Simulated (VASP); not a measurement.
A run of VASP 6.6.1 is set up as follows.

The input INCAR:

```
PREC = Accurate ; ENCUT = 500
EDIFF = 1E-6 ; ISMEAR = 0
SIGMA = 0.1 ; LREAL = False
LASPH = True ; NELM = 120
ALGO = Normal ; ISIF = 2
LWAVE = False ; LCHARG = False
GGA = PE ; NBANDS = 21
GGA_COMPAT = False
```

KPOINTS

```
Automatic mesh
0
Gamma
  10 10 10
```

The input POSCAR:

```
Ge
1.0
    0.0000000000      2.8289100000      2.8289100000
    2.8289100000      0.0000000000      2.8289100000
    2.8289100000      2.8289100000      0.0000000000
Ge
2
Direct
    0.0000000000      0.0000000000      0.0000000000
    0.2500000000      0.2500000000      0.2500000000
```

Potentials or basis: VASP PAW PBE potentials, release 64 (Ge_d).

The run is started by

```sh
$ cat potpaw_PBE.64/Ge_d/POTCAR > POTCAR
$ mpirun -np 1 vasp_std > vasp.out
```

Problem. Estimate the band gap on the k mesh.

Solution. 0.03 eV.

Problem. Predict the pressure.

Solution. 3.5 GPa.

Caveat: the cell stands under pressure; the smearing spreads over this small gap. A k mesh can miss the band edges.

Run time: the PBE single point behind this (2 atoms in its input) took 48 s of wall time on one MPI rank of Intel Xeon 8481C. The host was shared with other jobs.
